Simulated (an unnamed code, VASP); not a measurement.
## Sb: VASP beside the unnamed code

```
Sb
1.0
     2.15060    1.24165    3.74400
    -2.15060    1.24165    3.74400
     0.00000   -2.48330    3.74400
Sb
2
Cartesian
  -0.2250 0.0000 2.8492
  0.0000 0.0000 8.6078
```

Alike in both runs: task single point; functional PBEsol; k mesh 12 × 12 × 12; occupations gaussian, width 0.15 eV; no spin polarisation.

|  | VASP | unnamed code |
| --- | --- | --- |
| version | VASP 6.6.1 | unnamed code |
| potentials or method | VASP PAW PBE potentials, release 64 (Sb) | scalar-relativistic, plane waves, PAW |
| plane-wave cutoff (eV) | 500 | 420 |
| valence electrons in the cell | 10 | 30 |

The unnamed code gave:

```
gap on the k mesh at the Fermi level (eV)                     : none
pressure (GPa)                                                : -1.1
traceless stress, the component that is largest in VASP (GPa) : 1.69
rms of the force components (eV/Å)                            : 0.074
```

**Question.** Which values does VASP return?

**Answer.** gap on the k mesh at the Fermi level (eV): none; pressure (GPa): -1.0; traceless stress, the component that is largest in VASP (GPa): 1.68; rms of the force components (eV/Å): 0.078.

VASP's potentials were made for PBE, not for PBEsol. Atom by atom the forces differ by 0.021 eV/Å (rms over components). A gap of «none» marks a metal or a gap that the smearing closes. VASP's potentials hold 10 valence electrons a cell and the unnamed code's 30, so a difference there can come from the potentials and not from the codes.

Spin-orbit coupling is off throughout.

Cost of the runs:

|  | VASP | unnamed code |
| --- | --- | --- |
| wall time | not given | 49 s |
| run on | 1 core | 1 thread |
| processor | virtual AMD Turin | Arm Neoverse V1 |
| launch command | `mpirun -np 1 vasp_std > vasp.out` | `dft run input.yaml --threads 1 --pin off --max-ram 2560MiB --backend cpu --events-out ev --progress --plain --runs-dir out` |

Each time is that of a single run on a host shared with other jobs, which can slow it. A time includes anything else that the run computed. The unnamed code was a development build. These times show the scale of the cost.
